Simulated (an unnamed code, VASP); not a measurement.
# HfO2 in VASP and in the unnamed code

File POSCAR:

```
HfO2
1.0
    4.8135329900      0.0000000000      0.0000000000
    0.0000000000      4.8135329900      0.0000000000
    0.0000000000      0.0000000000      3.2054154100
Hf O
2 4
Direct
    0.0000000000      0.0000000000      0.0000000000
    0.5000000000      0.5000000000      0.5000000000
    0.1589721775      0.7690619375      0.4459648568
    0.3050448800      0.3050448800      0.0000000000
    0.6949551200      0.6949551200      0.0000000000
    0.8050448800      0.1949551200      0.5000000000
```

INCAR.step1

```
SYSTEM = HfO2
ALGO = Normal ; EDIFF = 1E-4
ENCUT = 520 ; GGA = PE
ISMEAR = 0 ; LASPH = .TRUE.
LCHARG = .FALSE. ; LREAL = .FALSE.
LWAVE = .TRUE. ; NBANDS = 31
NELM = 100 ; PREC = Accurate
SIGMA = 0.05
```

The input INCAR.step2:

```
SYSTEM = HfO2
ALGO = Normal ; EDIFF = 1E-6
ENCUT = 520 ; ISIF = 2
ISMEAR = 0 ; ISTART = 1
LASPH = .TRUE. ; LCHARG = .TRUE.
LELF = .TRUE. ; LMIXTAU = .TRUE.
LREAL = .FALSE. ; LVHAR = .TRUE.
LWAVE = .FALSE. ; METAGGA = R2SCAN
NBANDS = 31 ; NELM = 100
PREC = Accurate ; SIGMA = 0.05
```

The input KPOINTS:

```
k-points
0
G
  6 6 8
  0 0 0
```

Input for the unnamed code:

```yaml
crystal:
  lattice:
    - [4.81353299, 0.0, 0.0]
    - [0.0, 4.81353299, 0.0]
    - [0.0, 0.0, 3.20541541]
  atoms:
    - { symbol: Hf, position: [0.0, 0.0, 0.0] }
    - { symbol: Hf, position: [0.5, 0.5, 0.5] }
    - { symbol: O, position: [0.1589721775, 0.7690619375, 0.4459648568] }
    - { symbol: O, position: [0.30504488, 0.30504488, 0.0] }
    - { symbol: O, position: [0.69495512, 0.69495512, 0.0] }
    - { symbol: O, position: [0.80504488, 0.19495512, 0.5] }
basis:
  ecutwfc: 500
kpoints:
  mp_grid: { grid: [6, 6, 8] }
hamiltonian:
  xc: r2scan
scf:
  occupations: { method: gaussian, width: 0.05 }
output:
  forces: true
  stress: true
  eigenvalues: true
```

Alike in both runs: task single point; functional r2SCAN; k mesh 6 × 6 × 8; occupations gaussian, width 0.05 eV; no spin polarisation.

|  | VASP | unnamed code |
| --- | --- | --- |
| version | VASP 6.6.1 | unnamed code |
| potentials or method | VASP PAW PBE potentials, release 64 (Hf_pv, O) | scalar-relativistic, plane waves, PAW |
| plane-wave cutoff (eV) | 520 | 500 |
| valence electrons in the cell | 44 | 76 |

```tsv
	VASP	unnamed code	unnamed code less VASP
gap on the k mesh at the Fermi level (eV)	4.55	4.61	+0.059
least direct gap on the mesh (eV)	4.55	4.61	+0.059
pressure (GPa)	0.8	4.0	+3.19
traceless stress, the component that is largest in VASP (GPa)	-2.91	-3.09	-0.183
rms of the force components (eV/Å)	0.635	0.636	+0.0014
```

VASP's potentials were made for PBE, not for r2SCAN. Atom by atom the forces differ by 0.034 eV/Å (rms over components). The functional is the same, so the differences come from potentials, cutoffs and numerics. VASP's potentials hold 44 valence electrons a cell and the unnamed code's 76, so a difference there can come from the potentials and not from the codes.

Spin-orbit coupling is off throughout.

Time and hardware:

- unnamed code: 19 s of wall time on 2 threads of an AMD EPYC 9R45 (Zen 5), started by `dft run input.yaml --threads 2 --pin off --max-ram 5120MiB --backend cpu --events-out ev --progress --plain --runs-dir out`.

Each time is that of a single run on a shared host, so it is rough. A time includes anything else that the run computed. The unnamed code was a development build. These times show the scale of the cost.
